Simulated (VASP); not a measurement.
# TiH2 (I4/mmm) in VASP: single point with PBE

Aim: the single point of TiH2 with PBE.

All numbers are computed with VASP 6.6.1; they aren't measurements. Logs are shortened: lines on timing, memory, paths and dates and some standing lists are left out, and cuts for length are marked.

## 1. The cell of the first run

It takes space group I4/mmm (No. 139, tetragonal). The conventional cell has a = 3.193 Å, b = 3.193 Å, c = 4.267 Å, α = 90.00°, β = 90.00°, γ = 90.00°. Within 2.5 Å of Ti (site symmetry 4/mmm) lie 8 H at 1.92 Å. Within 2.5 Å of H (site symmetry -4m2) lie 4 Ti at 1.92 Å and 6 H at 2.13 to 2.26 Å.

## 2. Single point, PBE, collinear spin

INCAR reads:

```
PREC = Accurate ; ENCUT = 520
EDIFF = 1E-6 ; ISMEAR = -1
SIGMA = 0.02 ; LREAL = False
LASPH = True ; NELM = 150
ALGO = Normal ; ISIF = 2
LWAVE = False ; LCHARG = True
ISPIN = 2 ; MAGMOM = 2 0 0
LORBIT = 11 ; LMAXMIX = 4
GGA = PE ; LELF = True
LVHAR = True ; NBANDS = 18
```

KPOINTS reads:

```
Automatic mesh
0
Gamma
  12 12 12
```

POSCAR reads:

```
TiH2
1.0
   -1.5965000000      1.5965000000      2.1335000000
    1.5965000000     -1.5965000000      2.1335000000
    1.5965000000      1.5965000000     -2.1335000000
Ti H
1 2
Direct
    0.0000000000      0.0000000000      0.0000000000
    0.7500000000      0.2500000000      0.5000000000
    0.2500000000      0.7500000000      0.5000000000
```

Potentials or basis: VASP PAW PBE potentials, release 64 (Ti_sv, H).

The run is started by

```sh
cat potpaw_PBE.64/Ti_sv/POTCAR potpaw_PBE.64/H/POTCAR > POTCAR
mpirun -np 1 vasp_std > vasp.out
```

OUTCAR:

```text
PREC = Accurate
   ENCUT = 520
   EDIFF = 1E-6
   ISMEAR = -1
   LREAL = False
   LASPH = True
   NELM = 150
   ISIF = 2
   ISPIN = 2
   LORBIT = 11
   GGA = PE

 ion  position               nearest neighbor table
   1  0.000  0.000  0.000-
   2  0.750  0.250  0.500-
   3  0.250  0.750  0.500-

  LATTYP: Found a body centered tetragonal cell.
 ALAT       =     3.1930000000
 C/A-ratio  =     1.3363607892

  Lattice vectors:

 A1 = (  -1.5965000000,   1.5965000000,   2.1335000000)
 A2 = (   1.5965000000,  -1.5965000000,   2.1335000000)
 A3 = (   1.5965000000,   1.5965000000,  -2.1335000000)

Analysis of symmetry for initial positions (statically):
=====================================================================
 Subroutine PRICEL returns:
 Original cell was already a primitive cell.

 Routine SETGRP: Setting up the symmetry group for a
 body centered tetragonal supercell.

 Subroutine GETGRP returns: Found 16 space group operations
 (whereof 16 operations were pure point group operations)
 out of a pool of 16 trial point group operations.

The static configuration has the point symmetry D_4h.

Analysis of symmetry for dynamics (positions and initial velocities):
=====================================================================
 Subroutine PRICEL returns:
 Original cell was already a primitive cell.

 Routine SETGRP: Setting up the symmetry group for a
 body centered tetragonal supercell.

 Subroutine GETGRP returns: Found 16 space group operations
 (whereof 16 operations were pure point group operations)
 out of a pool of 16 trial point group operations.

The dynamic configuration has the point symmetry D_4h.

Analysis of structural, dynamic, and magnetic symmetry:
=====================================================================
 Subroutine PRICEL returns:
 Original cell was already a primitive cell.

 Routine SETGRP: Setting up the symmetry group for a
 body centered tetragonal supercell.

 Subroutine GETGRP returns: Found 16 space group operations
 (whereof 16 operations were pure point group operations)
 out of a pool of 16 trial point group operations.

The overall configuration has the point symmetry D_4h.

 Subroutine INISYM returns: Found 16 space group operations
 (whereof 16 operations are pure point group operations),
 and found     1 'primitive' translations

----------------------------------------------------------------------------------------

                                     Primitive cell

  volume of cell :      21.7516

  direct lattice vectors                    reciprocal lattice vectors
    -1.596500000  1.596500000  2.133500000     0.000000000  0.313185092  0.234356691
     1.596500000 -1.596500000  2.133500000     0.313185092  0.000000000  0.234356691
     1.596500000  1.596500000 -2.133500000     0.313185092  0.313185092  0.000000000

  length of vectors
     3.106355863  3.106355863  3.106355863     0.391162320  0.391162320  0.442910605

  position of ions in fractional coordinates (direct lattice)
     0.000000000  0.000000000  0.000000000
     0.750000000  0.250000000  0.500000000
     0.250000000  0.750000000  0.500000000

  ion indices of the primitive-cell ions
   primitive index   ion index
                 1           1
                 2           2
                 3           3

----------------------------------------------------------------------------------------

 KPOINTS: Automatic mesh

Automatic generation of k-mesh.
 Grid dimensions read from file:
 generate k-points for:   12   12   12

 Generating k-lattice:

  Cartesian coordinates                     Fractional coordinates (reciprocal lattice)
     0.000000000  0.026098758  0.019529724     0.083333333  0.000000000  0.000000000
     0.026098758  0.000000000  0.019529724     0.000000000  0.083333333  0.000000000
     0.026098758  0.026098758  0.000000000     0.000000000  0.000000000  0.083333333

  Length of vectors
     0.032596860  0.032596860  0.036909217

  Shift w.r.t. Gamma in fractional coordinates (k-lattice)
     0.000000000  0.000000000  0.000000000

 Subroutine IBZKPT returns following result:
 ===========================================

 Found    163 irreducible k-points:

 Following reciprocal coordinates:
            Coordinates               Weight
  0.000000  0.000000  0.000000      1.000000
  0.083333 -0.000000  0.000000      8.000000
  0.166667  0.000000 -0.000000      8.000000
  0.250000 -0.000000  0.000000      8.000000
  0.333333 -0.000000  0.000000      8.000000
  0.416667 -0.000000  0.000000      8.000000
[... 16 lines left out ...]
  0.500000  0.166667  0.000000     16.000000
 -0.416667  0.166667 -0.000000     16.000000
 [... further k-points ...]
   k-points           NKPTS =    163   k-points in BZ     NKDIM =    163   number of bands    NBANDS=     18
   number of dos      NEDOS =    301   number of ions     NIONS =      3
   total plane-waves  NPLWV =  13824
   dimension x,y,z NGX =    24 NGY =   24 NGZ =   24
   dimension x,y,z NGXF=    48 NGYF=   48 NGZF=   48
   ions per type =               1   2
   NGX,Y,Z   is equivalent  to a cutoff of  12.84, 12.84, 12.84 a.u.
   NGXF,Y,Z  is equivalent  to a cutoff of  25.69, 25.69, 25.69 a.u.
 SYSTEM =  unknown system
   PREC   = accura    normal or accurate (medium, high low for compatibility)
   ISTART =      0    job   : 0-new  1-cont  2-samecut
   ICHARG =      2    charge: 1-file 2-atom 10-const
   ISPIN  =      2    spin polarized calculation?
   LNONCOLLINEAR =      F non collinear calculations
   LSORBIT =      F    spin-orbit coupling
   LASPH  =      T    aspherical Exc in radial PAW
   ENCUT  =  520.0 eV  38.22 Ry    6.18 a.u.   5.78  5.78  5.78*2*pi/ulx,y,z
   NELM   =    150;   NELMIN=  2; NELMDL= -5     # of ELM steps
   EDIFF  = 0.1E-05   stopping-criterion for ELM
   LREAL  =      F    real-space projection
   EDIFFG = 0.1E-04   stopping-criterion for IOM
   NSW    =      0    number of steps for IOM
   IBRION =     -1    ionic relax: 0-MD 1-quasi-New 2-CG
   NFREE  =      0    steps in history (QN), initial steepest desc. (CG)
   ISIF   =      2    stress and relaxation
   ISYM   =      2    0-nonsym 1-usesym 2-fastsym
   POTIM  = 0.5000    time-step for ionic-motion
   TEBEG  =    0.0;   TEEND  =   0.0 temperature during run
   PSTRESS=    0.0 pullay stress
   NELECT =      14.0000    total number of electrons
   NUPDOWN=      -1.0000    fix difference up-down
   EMIN   =  10.00;   EMAX   =-10.00  energy-range for DOS
   EFERMI =   0.00;   METHOD = LEGACY
   ISMEAR =    -1;   SIGMA  =   0.02  broadening in eV -4-tet -1-fermi 0-gaus
   EFERMI_NEDOS =   21; number of points for ismear=-14 and -15
   IALGO  =     38    algorithm
   IMIX   =      4    mixing-type and parameters
     AMIX     =   0.40;   BMIX     =  1.00
     AMIX_MAG =   1.60;   BMIX_MAG =  1.00
  volume/ion in A,a.u.               =       7.25        48.93
  Fermi-wavevector in a.u.,A,eV,Ry     =   1.413472  2.671076 27.183139  1.997904
  Thomas-Fermi vector in A             =   2.535114
   LORBIT       =     11    0 simple, 1 ext, 2 COOP (PROOUT), +10 PAW based schemes
   GGA     = PE    functional components
   LHFCALC =     F    Hartree Fock is set to
   AEXX    =    0.0000 exact exchange contribution
   IVDW    =     0    specifies the selected vdW correction
   LEPSILON=     F    determine dielectric tensor
   LRPA    =     F    only Hartree local field effects (RPA)
 spin polarized calculation
  energy-cutoff  :      520.00
  volume of cell :       21.75
 maximum number of plane-waves:       598
   NGX = 11   NGY = 11   NGZ = 11

 number of electron      14.0000000 magnetization      -0.0016767

 number of electron      14.0000000 magnetization       0.0000307

 Free energy of the ion-electron system (eV)
  ---------------------------------------------------
  ext. energy  EPLUGINS =         0.00000000
  ---------------------------------------------------
  free energy    TOTEN  =       -16.07976549 eV

  energy without entropy =      -16.07833778  energy(sigma->0) =      -16.07905164

 E-fermi :   7.7188     XC(G=0): -11.5322

 val. band max:        7.7039361044   @ k =  -0.1667  -0.1667   0.0833
 cond. band min:       7.7376154659   @ k =  -0.2500   0.1667  -0.0000
 fundamental gap:      0.0336793615
 Fermi energy:         7.7187936268

 spin component 1

 k-point     1 :       0.0000    0.0000    0.0000
  band No.  band energies     occupation
      1     -49.5424      1.00000
      2     -25.6275      1.00000
      3     -25.6275      1.00000
      4     -25.6030      1.00000
      5      -2.7867      1.00000
      6       7.3796      1.00000
[... 10 lines left out ...]
     17      26.5360      0.00000
     18      26.5360      0.00000
[... 463 lines left out ...]
 k-point    24 :      -0.4167    0.1667   -0.0000
  band No.  band energies     occupation
      1     -49.4901      1.00000
      2     -25.9271      1.00000
      3     -25.7141      1.00000
      4     -25.6741      1.00000
      5       0.1556      1.00000
      6       2.8017      1.00000
[... 10 lines left out ...]
     17      27.6551      0.00000
     18      29.3443      0.00000

 [... further k-points ...]

 spin component 2

 k-point     1 :       0.0000    0.0000    0.0000
  band No.  band energies     occupation
      1     -49.5422      1.00000
      2     -25.6273      1.00000
      3     -25.6273      1.00000
      4     -25.6029      1.00000
      5      -2.7866      1.00000
      6       7.3797      1.00000
[... 10 lines left out ...]
     17      26.5360      0.00000
     18      26.5360      0.00000
[... 463 lines left out ...]
 k-point    24 :      -0.4167    0.1667   -0.0000
  band No.  band energies     occupation
      1     -49.4898      1.00000
      2     -25.9270      1.00000
      3     -25.7140      1.00000
      4     -25.6740      1.00000
      5       0.1557      1.00000
      6       2.8018      1.00000
[... 10 lines left out ...]
     17      27.6550      0.00000
     18      29.3444      0.00000

 [... further k-points ...]

------------------------ aborting loop because EDIFF is reached ----------------------------------------

  FORCE on cell =-STRESS in cart. coord.  units (eV):
  Direction    XX          YY          ZZ          XY          YZ          ZX
  --------------------------------------------------------------------------------------
  -------------------------------------------------------------------------------------
  Total       -0.1315856     -0.1315856     -0.2138946      0.0000000      0.0000000      0.0000000
  in kB       -9.6923339     -9.6923339    -15.7550560      0.0000000      0.0000000      0.0000000
  external PRESSURE =     -11.7132413 kB  Pullay stress =       0.0000000 kB

 VOLUME and BASIS-vectors are now :
 -----------------------------------------------------------------------------
  energy-cutoff  :      520.00
  volume of cell :       21.75
      direct lattice vectors                 reciprocal lattice vectors
    -1.596500000  1.596500000  2.133500000     0.000000000  0.313185092  0.234356691
     1.596500000 -1.596500000  2.133500000     0.313185092  0.000000000  0.234356691
     1.596500000  1.596500000 -2.133500000     0.313185092  0.313185092  0.000000000

 POSITION                                       TOTAL-FORCE (eV/Angst)
 -----------------------------------------------------------------------------------
      0.00000      0.00000      0.00000        -0.000000      0.000000     -0.000000
     -0.00000      1.59650      1.06675         0.000000      0.000000     -0.000000
      1.59650     -0.00000      1.06675         0.000000     -0.000000      0.000000
 -----------------------------------------------------------------------------------
    total drift:                                0.000000      0.000000      0.000000

  FREE ENERGIE OF THE ION-ELECTRON SYSTEM (eV)
  ---------------------------------------------------
  free  energy   TOTEN  =       -16.0797654914 eV

  energy  without entropy=      -16.0783377800  energy(sigma->0) =      -16.07905164

 total charge

# of ion       s       p       d       tot
------------------------------------------
    1        2.157   6.159   1.970  10.286
    2        0.579   0.018   0.000   0.597
    3        0.579   0.018   0.000   0.597
--------------------------------------------------
tot          3.316   6.194   1.970  11.480

 magnetization (x)

# of ion       s       p       d       tot
------------------------------------------
    1        0.000  -0.000   0.000   0.000
    2        0.000   0.000   0.000   0.000
    3        0.000   0.000   0.000   0.000
--------------------------------------------------
tot          0.000  -0.000   0.000   0.000
```

Wall time 84 s (1 thread of AMD EPYC 7R13 (Zen 3), shared host); peak memory 0.19 GiB.

What came out:

* Free energy: -16.0798 eV
* Pressure: -1.2 GPa
* Band gap on the k mesh: zero (filled and empty bands overlap)
* Net moment: 0.00 μB per cell
* Valence electrons inside the program's atomic spheres: Ti 10.29; H 0.60
